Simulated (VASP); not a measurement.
Set up this calculation in VASP 6.6.1, as the native input.

* Task: relaxation of cell and atoms
* Functional: PBE
* Potentials or basis: VASP PAW PBE potentials, release 64 (Ta_pv, Sb, Au)
* Cutoff: 600 eV
* k mesh: 8 × 8 × 8
* Occupations: gaussian, width 0.1 eV
* Spin: no spin polarisation
* Dipole correction: no
* Further INCAR settings: ALGO = Normal; EDIFF = 1e-06; IBRION = 2; EDIFFG = -0.01; NSW = 100; ISIF = 3

The structure of TaSb4Au lies in POSCAR:

```
TaSb4Au
1.0
    0.0000000000      4.2419857801      4.2419857801
    4.2419857801      0.0000000000      4.2419857801
    4.2419857801      4.2419857801      0.0000000000
Ta Sb Au
1 4 1
Direct
    0.2500000000      0.2500000000      0.2500000000
    0.6247036371      0.6247036371      0.6247036371
    0.6247036371      0.6247036371      0.1258890886
    0.6247036371      0.1258890886      0.6247036371
    0.1258890886      0.6247036371      0.6247036371
    0.0000000000      0.0000000000      0.0000000000
```

The cell was generated, and may not be a known phase.

The input as run:

INCAR

```
SYSTEM = TaSb4Au
PREC     = Accurate       ! precision mode
ENCUT    = 600            ! plane-wave cutoff, eV
EDIFF    = 1E-6           ! SCF threshold, eV
ISMEAR   = 0              ! smearing method
SIGMA    = 0.1            ! smearing width, eV
LREAL    = .False.        ! projectors in reciprocal space
LASPH    = .True.         ! aspherical terms in the spheres
NELM     = 100            ! most SCF steps
ALGO     = Normal         ! electronic algorithm
ISIF     = 3              ! what is computed and relaxed
LWAVE    = .False.        ! write WAVECAR
LCHARG   = .False.        ! write CHGCAR
GGA      = PE             ! functional
IBRION   = 2              ! ionic algorithm
NSW      = 100            ! ionic steps
EDIFFG   = -0.01          ! ionic threshold
```

KPOINTS

```
Automatic mesh
0
Gamma
  8 8 8
  0 0 0
```

Potentials or basis: VASP PAW PBE potentials, release 64 (Ta_pv, Sb, Au).

Run with:

```bash
$ cat potpaw_PBE.64/Ta_pv/POTCAR potpaw_PBE.64/Sb/POTCAR potpaw_PBE.64/Au/POTCAR > POTCAR
$ mpirun -np 1 vasp_std > vasp.out
```

Results of the run:

```yaml
Relaxed_volume: 25.48 Å³/atom
Relaxed_cell: a = 6.002 Å, b = 6.002 Å, c = 6.002 Å, α = 60.00°, β = 60.00°, γ = 60.00°
Space_group_after_relaxing_to_0.1_Å: F-43m (No. 216)
Energy_gained_by_relaxing: 0.0 meV/atom
Ionic_steps: 3
Pressure_after_relaxing: 0.0 GPa
Largest_force_after_relaxing: 0.008 eV/Å
Band_gap_on_the_k_mesh: zero (bands 21 and 22 overlap by 1.32 eV)
```

Caveat: spin-orbit coupling is left out, which moves the levels of the heavy elements.

It took 3.1 min on 1 thread of Intel(R) Xeon(R) 6975P-C (Granite Rapids), on a shared host, peak memory 0.42 GiB.
